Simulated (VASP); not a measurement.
Here is a VASP 6.6.1 calculation.

The input INCAR:

```
PREC = Accurate ; ENCUT = 600
EDIFF = 1E-6 ; ISMEAR = 0
SIGMA = 0.15 ; LREAL = F
LASPH = T ; NELM = 200
ALGO = Normal ; ISIF = 2
LWAVE = F ; LCHARG = T
GGA = PE ; LELF = T
LVHAR = T ; NBANDS = 27
GGA_COMPAT = F ; LMAXMIX = 6
```

Contents of KPOINTS:

```
Automatic mesh
0
Gamma
  4 4 3
```

The input POSCAR:

```
Tb2GeO
1.0
    3.5492942317      0.0000000027      0.0000000000
   -1.7746471182      3.0737789688      0.0000000000
    0.0000000000      0.0000000000      7.6957014500
Tb Ge O
2 1 1
Direct
    0.3333333333      0.6666666667      0.8166221681
    0.6666666667      0.3333333333      0.1676932993
    0.3333333333      0.6666666667      0.4551981913
    0.0000000000      0.0000000000      0.0032863813
```

Potentials or basis: VASP PAW PBE potentials, release 64 (Tb_3, Ge_d, O), 4f in core.

Command:

```bash
$ cat potpaw_PBE.64/Tb_3/POTCAR potpaw_PBE.64/Ge_d/POTCAR potpaw_PBE.64/O/POTCAR > POTCAR
$ mpirun -np 1 vasp_std > vasp.out
```

Problem. Predict the pressure.

Solution. 0.1 GPa.

Problem. What does it give for the band gap on the k mesh?

Solution. Zero (bands 19 and 20 overlap by 1.09 eV).

Forces on the atoms (eV/Å):
```
Tb   0.000  0.000 -0.056
Tb   0.000  0.000  0.024
Ge   0.000  0.000  0.060
O    0.000  0.000 -0.028
```

Caveat: the k points lie up to 0.51 Å⁻¹ apart, too coarse for converged energies and pressures of a metal; spin-orbit coupling is left out, which moves the levels of the heavy elements; the 4f electrons are frozen in the core, so they carry no moment and show no levels; the run has no spin polarisation. With open d or f shells a metallic result of PBE can be an artefact of self-interaction; +U or a hybrid may open a gap.

Run time: the PBE single point behind this (4 atoms in its input) took 13 s on one MPI rank of Intel Xeon 6975P-C (Granite Rapids). The host was shared with other jobs, which can slow a run.
